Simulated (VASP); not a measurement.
**ZnO: single point with PBE+D3(BJ)**

System: ZnO, a slab with vacuum.

```
Zn O
1.0
     3.27074    0.00000    0.00000
    -1.63537    2.83254    0.00000
     0.00000    0.00000   17.50000
Zn O
2 2
Direct
  0.33333 0.66667 0.25714
  0.00000 0.00000 0.48686
  0.66667 0.33333 0.25714
  0.33333 0.66667 0.48686
```

This cell differs from its parent crystal: layers slid over each other.

```yaml
Program: VASP 6.6.1
Task: single point
Functional: PBE
Dispersion: D3(BJ)
Potentials_or_basis: VASP PAW PBE potentials, release 64 (Zn, O)
Cutoff: 520 eV
k_mesh: 9 × 9 × 1
Occupations: gaussian, width 0.05 eV
Spin: no spin polarisation
Dipole_correction: yes
Further_INCAR_settings: ALGO = Normal; EDIFF = 1e-06; NBANDS = 26; NELMDL = -8
```

The largest force is 0.091 eV/Å. The band gap on the k mesh is 1.31 eV. The dispersion energy per atom is -0.107 eV.

Forces in eV/Å, atoms in the order of the input:
```
Zn   0.000  0.000  0.091
Zn   0.000  0.000 -0.083
O    0.000  0.000  0.011
O    0.000  0.000 -0.019
```

Levels at points of the mesh, in eV from the valence-band top:
```tsv
k point	band 14	band 15	band 16	band 17	band 18	band 19	band 20	band 21	band 22	band 23
(0.00, 0.00, 0.00)	-2.40	-0.05	-0.05	0.00	0.00	1.31	2.13	4.47	5.12	5.57
```

Run time: 120 s on 1 thread of Intel Xeon 8259CL, with other jobs on the host, peak memory 0.29 GiB.

Caveat: the cell differs from its parent crystal (layers slid over each other).
